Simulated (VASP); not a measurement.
# BiIr (P1) in VASP: single point with PBE

Aim: the single point of BiIr with PBE.

Everything below comes from runs of VASP 6.6.1. Logs are shortened: lines on timing, memory, paths and dates and some standing lists are left out, and cuts for length are marked.

### Step 1. The cell of the first run

The typed cell holds 2 atoms: a = 3.952 Å, b = 3.951 Å, c = 3.960 Å, α = 59.28°, β = 60.56°, γ = 60.07°.

### Step 2. Single point, PBE (atoms moved at random and the cell strained at random)

Input file INCAR:

```
SYSTEM = BiIr
PREC     = Accurate       ! precision mode
ENCUT    = 520            ! plane-wave cutoff, eV
EDIFF    = 1E-7           ! SCF threshold, eV
ISMEAR   = 0              ! smearing method
SIGMA    = 0.05           ! smearing width, eV
LREAL    = .FALSE.        ! projectors in reciprocal space
LASPH    = .TRUE.         ! aspherical terms in the spheres
NELM     = 60             ! most SCF steps
ALGO     = Fast           ! electronic algorithm
ISIF     = 2              ! what is computed and relaxed
LWAVE    = .FALSE.        ! write WAVECAR
LCHARG   = .TRUE.         ! write CHGCAR
GGA      = PE             ! functional
LELF     = .TRUE.         ! ELF
LVHAR    = .TRUE.       
NBANDS   = 19             ! bands
```

Input file KPOINTS:

```
Automatic mesh
0
G
  10 10 10
  0 0 0
```

Input file POSCAR:

```
BiIr
1.0
   -0.0120088885      2.7857041080      2.8032144779
    2.8117990554      0.0156972520      2.7755083373
    2.8270400049      2.7732389169      0.0004563025
Ir Bi
1 1
Direct
    0.5311425922      0.5026817957      0.4831829015
   -0.0311425922     -0.0026817957      0.0168170985
```

Potentials or basis: VASP PAW PBE potentials, release 64 (Ir, Bi_d).

Command:

```console
$ cat potpaw_PBE.64/Ir/POTCAR potpaw_PBE.64/Bi_d/POTCAR > POTCAR
$ mpirun -np 1 vasp_std > vasp.out
```

OUTCAR:

```text
SYSTEM = BiIr
   PREC = Accurate
   ENCUT = 520
   EDIFF = 1E-7
   ISMEAR = 0
   LREAL = .FALSE.
   LASPH = .TRUE.
   NELM = 60
   ISIF = 2
   GGA = PE

 ion  position               nearest neighbor table
   1  0.531  0.503  0.483-   2 2.60   2 2.70   2 2.75   2 2.86   2 2.91   2 2.98
   2  0.969  0.997  0.017-   1 2.60   1 2.70   1 2.75   1 2.86   1 2.91   1 2.98

  LATTYP: Found a triclinic cell.
 ALAT       =     3.9509374662
 B/A-ratio  =     1.4119191222
 C/A-ratio  =     1.0023388108
 COS(alpha) =     0.0001634195
 COS(beta)  =     0.5109072507
 COS(gamma) =     0.6990198707

  Lattice vectors:

 A1 = (  -2.8117990554,  -0.0156972520,  -2.7755083373)
 A2 = (   0.0272498380,  -0.0281624431,  -5.5782665127)
 A3 = (  -2.8270400049,  -2.7732389169,  -0.0004563025)

Analysis of symmetry for initial positions (statically):
=====================================================================
 Subroutine PRICEL returns:
 Original cell was already a primitive cell.

 Routine SETGRP: Setting up the symmetry group for a
 triclinic supercell.

 Subroutine GETGRP returns: Found  1 space group operations
 (whereof  1 operations were pure point group operations)
 out of a pool of  2 trial point group operations.

The static configuration has the point symmetry C_1 .

Analysis of symmetry for dynamics (positions and initial velocities):
=====================================================================
 Subroutine PRICEL returns:
 Original cell was already a primitive cell.

 Routine SETGRP: Setting up the symmetry group for a
 triclinic supercell.

 Subroutine GETGRP returns: Found  1 space group operations
 (whereof  1 operations were pure point group operations)
 out of a pool of  2 trial point group operations.

The dynamic configuration has the point symmetry C_1 .

 Subroutine INISYM returns: Found  1 space group operations
 (whereof  1 operations are pure point group operations),
 and found     1 'primitive' translations

----------------------------------------------------------------------------------------

                                     Primitive cell

  volume of cell :      43.6813

  direct lattice vectors                    reciprocal lattice vectors
    -0.012008889  2.785704108  2.803214478    -0.176211367  0.179600679  0.177499636
     2.811799055  0.015697252  2.775508337     0.177941439 -0.181423310  0.181052339
     2.827040005  2.773238917  0.000456303     0.175996210  0.181208152 -0.179322267

  length of vectors
     3.951999873  3.950937466  3.960177962     0.307917149  0.312021670  0.309786274

  position of ions in fractional coordinates (direct lattice)
     0.531142592  0.502681796  0.483182902
     0.968857408  0.997318204  0.016817098

  ion indices of the primitive-cell ions
   primitive index   ion index
                 1           1
                 2           2

----------------------------------------------------------------------------------------

 KPOINTS: Automatic mesh

Automatic generation of k-mesh.
 Grid dimensions read from file:
 generate k-points for:   10   10   10

 Generating k-lattice:

  Cartesian coordinates                     Fractional coordinates (reciprocal lattice)
    -0.017621137  0.017960068  0.017749964     0.100000000  0.000000000  0.000000000
     0.017794144 -0.018142331  0.018105234     0.000000000  0.100000000 -0.000000000
     0.017599621  0.018120815 -0.017932227    -0.000000000 -0.000000000  0.100000000

  Length of vectors
     0.030791715  0.031202167  0.030978627

  Shift w.r.t. Gamma in fractional coordinates (k-lattice)
     0.000000000  0.000000000  0.000000000

 Subroutine IBZKPT returns following result:
 ===========================================

 Found    504 irreducible k-points:

 Following reciprocal coordinates:
            Coordinates               Weight
  0.000000  0.000000  0.000000      1.000000
  0.100000  0.000000 -0.000000      2.000000
  0.200000  0.000000 -0.000000      2.000000
  0.300000  0.000000 -0.000000      2.000000
  0.400000 -0.000000 -0.000000      2.000000
  0.500000  0.000000 -0.000000      1.000000
[... 16 lines left out ...]
 -0.400000  0.200000  0.000000      2.000000
 -0.300000  0.200000 -0.000000      2.000000
 [... further k-points ...]
   k-points           NKPTS =    504   k-points in BZ     NKDIM =    504   number of bands    NBANDS=     19
   number of dos      NEDOS =    301   number of ions     NIONS =      2
   total plane-waves  NPLWV =  27000
   dimension x,y,z NGX =    30 NGY =   30 NGZ =   30
   dimension x,y,z NGXF=    60 NGYF=   60 NGZF=   60
   ions per type =               1   1
   NGX,Y,Z   is equivalent  to a cutoff of  12.62, 12.62, 12.59 a.u.
   NGXF,Y,Z  is equivalent  to a cutoff of  25.24, 25.25, 25.19 a.u.
 SYSTEM =  BiIr
   PREC   = accura    normal or accurate (medium, high low for compatibility)
   ISTART =      0    job   : 0-new  1-cont  2-samecut
   ICHARG =      2    charge: 1-file 2-atom 10-const
   ISPIN  =      1    spin polarized calculation?
   LNONCOLLINEAR =      F non collinear calculations
   LSORBIT =      F    spin-orbit coupling
   LASPH  =      T    aspherical Exc in radial PAW
   ENCUT  =  520.0 eV  38.22 Ry    6.18 a.u.   7.35  7.35  7.36*2*pi/ulx,y,z
   NELM   =     60;   NELMIN=  2; NELMDL= -5     # of ELM steps
   EDIFF  = 0.1E-06   stopping-criterion for ELM
   LREAL  =      F    real-space projection
   EDIFFG = 0.1E-05   stopping-criterion for IOM
   NSW    =      0    number of steps for IOM
   IBRION =     -1    ionic relax: 0-MD 1-quasi-New 2-CG
   NFREE  =      0    steps in history (QN), initial steepest desc. (CG)
   ISIF   =      2    stress and relaxation
   ISYM   =      2    0-nonsym 1-usesym 2-fastsym
   POTIM  = 0.5000    time-step for ionic-motion
   TEBEG  =    0.0;   TEEND  =   0.0 temperature during run
   PSTRESS=    0.0 pullay stress
   NELECT =      24.0000    total number of electrons
   NUPDOWN=      -1.0000    fix difference up-down
   EMIN   =  10.00;   EMAX   =-10.00  energy-range for DOS
   EFERMI =   0.00;   METHOD = LEGACY
   ISMEAR =     0;   SIGMA  =   0.05  broadening in eV -4-tet -1-fermi 0-gaus
   EFERMI_NEDOS =   21; number of points for ismear=-14 and -15
   IALGO  =     68    algorithm
   IMIX   =      4    mixing-type and parameters
     AMIX     =   0.40;   BMIX     =  1.00
     AMIX_MAG =   1.60;   BMIX_MAG =  1.00
  volume/ion in A,a.u.               =      21.84       147.39
  Fermi-wavevector in a.u.,A,eV,Ry     =   1.340850  2.533838 24.461612  1.797878
  Thomas-Fermi vector in A             =   2.469130
   LORBIT       =      0    0 simple, 1 ext, 2 COOP (PROOUT), +10 PAW based schemes
   GGA     = PE    functional components
   LHFCALC =     F    Hartree Fock is set to
   AEXX    =    0.0000 exact exchange contribution
   IVDW    =     0    specifies the selected vdW correction
   LEPSILON=     F    determine dielectric tensor
   LRPA    =     F    only Hartree local field effects (RPA)
 non-spin polarized calculation
 RMM-DIIS sequential band-by-band and
 Gauss-broadening in eV      SIGMA  =   0.05
  energy-cutoff  :      520.00
  volume of cell :       43.68
 maximum number of plane-waves:      1213
 NGX is ok and might be reduce to    30
   NGX = 15   NGY = 15   NGZ = 15

 number of electron      24.0000003 magnetization

 Free energy of the ion-electron system (eV)
  ---------------------------------------------------
  ext. energy  EPLUGINS =         0.00000000
  ---------------------------------------------------
  free energy    TOTEN  =       -11.59652932 eV

  energy without entropy =      -11.59478244  energy(sigma->0) =      -11.59565588

 E-fermi :   8.4246     XC(G=0): -11.6238

 val. band max:        8.4238641163   @ k =   0.4000   0.4000  -0.0000
 cond. band min:       8.4257091722   @ k =   0.4000   0.5000   0.1000
 fundamental gap:      0.0018450559
 Fermi energy:         8.4245604906

 k-point     1 :       0.0000    0.0000    0.0000
  band No.  band energies     occupation
      1     -14.3769      2.00000
      2     -14.3684      2.00000
      3     -14.3122      2.00000
      4     -14.3065      2.00000
      5     -14.3049      2.00000
      6      -4.6673      2.00000
[... 11 lines left out ...]
     18      19.2898      0.00000
     19      19.3623      0.00000

 k-point     2 :       0.1000    0.0000   -0.0000
  band No.  band energies     occupation
      1     -14.3732      2.00000
      2     -14.3651      2.00000
      3     -14.3107      2.00000
      4     -14.3033      2.00000
      5     -14.3015      2.00000
      6      -4.5309      2.00000
[... 11 lines left out ...]
     18      18.5945      0.00000
     19      18.8623      0.00000

 k-point     3 :       0.2000    0.0000   -0.0000
  band No.  band energies     occupation
      1     -14.3642      2.00000
      2     -14.3568      2.00000
      3     -14.3069      2.00000
      4     -14.2944      2.00000
      5     -14.2920      2.00000
      6      -4.1354      2.00000
[... 11 lines left out ...]
     18      17.7538      0.00000
     19      17.8610      0.00000

 k-point     4 :       0.3000    0.0000   -0.0000
  band No.  band energies     occupation
      1     -14.3543      2.00000
      2     -14.3474      2.00000
      3     -14.3024      2.00000
      4     -14.2824      2.00000
      5     -14.2791      2.00000
      6      -3.5349      2.00000
[... 11 lines left out ...]
     18      17.7017      0.00000
     19      18.5867      0.00000

 k-point     5 :       0.4000   -0.0000   -0.0000
  band No.  band energies     occupation
      1     -14.3471      2.00000
      2     -14.3405      2.00000
      3     -14.2987      2.00000
      4     -14.2718      2.00000
      5     -14.2677      2.00000
      6      -2.8827      2.00000
[... 11 lines left out ...]
     18      17.8392      0.00000
     19      20.7709      0.00000

 k-point     6 :       0.5000    0.0000   -0.0000
  band No.  band energies     occupation
      1     -14.3445      2.00000
      2     -14.3380      2.00000
      3     -14.2974      2.00000
      4     -14.2676      2.00000
      5     -14.2632      2.00000
      6      -2.5557      2.00000
[... 11 lines left out ...]
     18      17.8799      0.00000
     19      22.5216      0.00000

 k-point     7 :      -0.0000    0.1000    0.0000
  band No.  band energies     occupation
      1     -14.3735      2.00000
      2     -14.3651      2.00000
      3     -14.3088      2.00000
      4     -14.3042      2.00000
      5     -14.3018      2.00000
      6      -4.5260      2.00000
[... 11 lines left out ...]
     18      18.6017      0.00000
     19      18.7930      0.00000

 k-point     8 :       0.1000    0.1000   -0.0000
  band No.  band energies     occupation
      1     -14.3705      2.00000
      2     -14.3657      2.00000
      3     -14.3122      2.00000
      4     -14.3017      2.00000
      5     -14.2985      2.00000
      6      -4.4823      2.00000
[... 256 lines left out ...]
 k-point    20 :       0.3000    0.2000    0.0000
  band No.  band energies     occupation
      1     -14.3596      2.00000
      2     -14.3523      2.00000
      3     -14.3182      2.00000
      4     -14.2775      2.00000
      5     -14.2695      2.00000
      6      -3.5843      2.00000
[... 11 lines left out ...]
     18      18.9350      0.00000
     19      20.4091      0.00000

 k-point    21 :       0.4000    0.2000   -0.0000
  band No.  band energies     occupation
      1     -14.3585      2.00000
      2     -14.3444      2.00000
      3     -14.3116      2.00000
      4     -14.2714      2.00000
      5     -14.2606      2.00000
      6      -3.0718      2.00000
[... 11 lines left out ...]
     18      18.7328      0.00000
     19      21.1815      0.00000

 k-point    22 :       0.5000    0.2000   -0.0000
  band No.  band energies     occupation
      1     -14.3593      2.00000
      2     -14.3368      2.00000
      3     -14.3007      2.00000
      4     -14.2704      2.00000
      5     -14.2572      2.00000
      6      -2.6243      2.00000
[... 11 lines left out ...]
     18      19.2603      0.00000
     19      20.9679      0.00000

 k-point    23 :      -0.4000    0.2000    0.0000
  band No.  band energies     occupation
      1     -14.3612      2.00000
      2     -14.3321      2.00000
      3     -14.2915      2.00000
      4     -14.2734      2.00000
      5     -14.2611      2.00000
      6      -2.5186      2.00000
[... 11 lines left out ...]
     18      19.6188      0.00000
     19      21.4226      0.00000

 k-point    24 :      -0.3000    0.2000   -0.0000
  band No.  band energies     occupation
      1     -14.3634      2.00000
      2     -14.3324      2.00000
      3     -14.2918      2.00000
      4     -14.2752      2.00000
      5     -14.2704      2.00000
      6      -2.8477      2.00000
[... 11 lines left out ...]
     18      18.5624      0.00000
     19      20.6228      0.00000

 [... further k-points ...]

------------------------ aborting loop because EDIFF is reached ----------------------------------------

  FORCE on cell =-STRESS in cart. coord.  units (eV):
  Direction    XX          YY          ZZ          XY          YZ          ZX
  --------------------------------------------------------------------------------------
  -------------------------------------------------------------------------------------
  Total        0.5539746      1.3208091      2.6106057     -0.0146156     -0.0425446      0.0162869
  in kB       20.3191231     48.4456905     95.7538770     -0.5360812     -1.5604865      0.5973824
  external PRESSURE =      54.8395635 kB  Pullay stress =       0.0000000 kB

 VOLUME and BASIS-vectors are now :
 -----------------------------------------------------------------------------
  energy-cutoff  :      520.00
  volume of cell :       43.68
      direct lattice vectors                 reciprocal lattice vectors
    -0.012008889  2.785704108  2.803214478    -0.176211367  0.179600679  0.177499636
     2.811799055  0.015697252  2.775508337     0.177941439 -0.181423310  0.181052339
     2.827040005  2.773238917  0.000456303     0.175996210  0.181208152 -0.179322267

 POSITION                                       TOTAL-FORCE (eV/Angst)
 -----------------------------------------------------------------------------------
      2.77304      2.82748      2.88432         0.168793     -0.341218     -0.894468
      2.84017      2.76124      5.48399        -0.168793      0.341218      0.894468
 -----------------------------------------------------------------------------------
    total drift:                                0.000177      0.000057      0.000341

  FREE ENERGIE OF THE ION-ELECTRON SYSTEM (eV)
  ---------------------------------------------------
  free  energy   TOTEN  =       -11.5965293239 eV

  energy  without entropy=      -11.5947824360  energy(sigma->0) =      -11.59565588
```

It took 3.6 min on 1 thread of Intel Xeon 6975P-C (Granite Rapids), shared host; peak memory 0.53 GiB.

Results:

| Item | Value |
| --- | --- |
| Free energy | -11.5965 eV |
| Pressure | 5.5 GPa |
| Largest force | 0.972 eV/Å |
| Band gap on the k mesh | zero (bands 12 and 13 overlap by 2.89 eV) |

Forces on the atoms (eV/Å):
```
Ir   0.169 -0.341 -0.894
Bi  -0.169  0.341  0.894
```

Stress tensor (GPa, compression positive):
```
 2.03 -0.05  0.06
-0.05  4.84 -0.16
 0.06 -0.16  9.58
```

Caveat: the cell differs from its parent crystal (atoms moved at random and the cell strained at random); the stress differs along the axes, from 2 to 10 GPa; spin-orbit coupling is left out, which moves the levels of the heavy elements.
